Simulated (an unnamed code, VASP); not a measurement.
One calculation of TaS2, two programs

File INCAR:

```
SYSTEM = TaS2
PREC     = Accurate       ! precision mode
ENCUT    = 500            ! plane-wave cutoff, eV
EDIFF    = 1E-6           ! SCF threshold, eV
ISMEAR   = -1             ! smearing method
SIGMA    = 0.02           ! smearing width, eV
LREAL    = .False.        ! projectors in reciprocal space
LASPH    = .True.         ! aspherical terms in the spheres
NELM     = 120            ! most SCF steps
ALGO     = Normal         ! electronic algorithm
ISIF     = 2              ! what is computed and relaxed
LWAVE    = .False.        ! write WAVECAR
LCHARG   = .True.         ! write CHGCAR
GGA      = PE             ! functional
LELF     = .True.         ! ELF
LVHAR    = .True.       
NBANDS   = 18             ! bands
GGA_COMPAT= .False.
```

KPOINTS

```
regular mesh
0
Gamma
  4 4 2
  0 0 0
```

POSCAR

```
TaS2
1.0
    3.3500000000      0.0000000000      0.0000000000
   -1.6750000000      2.9011851027      0.0000000000
    0.0000000000      0.0000000000      5.8600000000
Ta S
1 2
Direct
    0.0000000000      0.0000000000      0.0000000000
    0.6666666667      0.3333333333      0.7500000000
    0.3333333333      0.6666666667      0.2500000000
```

Contents of input.yaml:

```yaml
crystal:
  lattice:
    - [3.35, 0.0, 0.0]
    - [-1.675, 2.9011851027, 0.0]
    - [0.0, 0.0, 5.86]
  atoms:
    - { symbol: Ta, position: [0.0, 0.0, 0.0] }
    - { symbol: S, position: [0.6666666667, 0.3333333333, 0.75] }
    - { symbol: S, position: [0.3333333333, 0.6666666667, 0.25] }
kpoints:
  mp_grid: { grid: [4, 4, 2] }
scf:
  occupations: { method: fermi_dirac, width: 0.02 }
hamiltonian:
  xc: pbe
  pseudopotentials: { kind: all_electron, lapw: { basis_error: 0.002 } }
output:
  forces: true
  stress: true
  eigenvalues: true
```

Alike in both runs: task single point; functional PBE; k mesh 4 × 4 × 2; occupations fermi-dirac, width 0.02 eV; no spin polarisation.

```csv
,VASP,unnamed code
version,VASP 6.6.1,unnamed code
potentials or method,"VASP PAW PBE potentials, release 64 (Ta_pv, S), cutoff 500 eV","all-electron LAPW, scalar-relativistic"
```

```csv
,VASP,unnamed code,unnamed code less VASP
gap on the k mesh at the Fermi level (eV),none,none,-
pressure (GPa),9.7,9.7,+0.02
"traceless stress, the component that is largest in VASP (GPa)",2.97,2.91,-0.061
rms of the force components (eV/Å),0.567,0.561,-0.0060
```

Atom by atom the forces differ by 0.006 eV/Å (rms over components). A gap of «none» marks a metal or a gap that the smearing closes. The unnamed code ran all-electron here, and VASP with PAW potentials.

The k mesh is coarse, so the values compare programs but aren't converged. Neither program's run includes spin-orbit coupling.

Run times:

- unnamed code: 3.1 s of wall time on 2 threads of an Arm Neoverse V1, started by `dft run input.yaml --threads 2 --pin off --max-ram 6144MiB --backend cpu --events-out ev --progress --plain --runs-dir out`.

Each time is that of a single run on a host shared with other jobs, which can slow it. A time includes anything else that the run computed. The unnamed code was a development build.
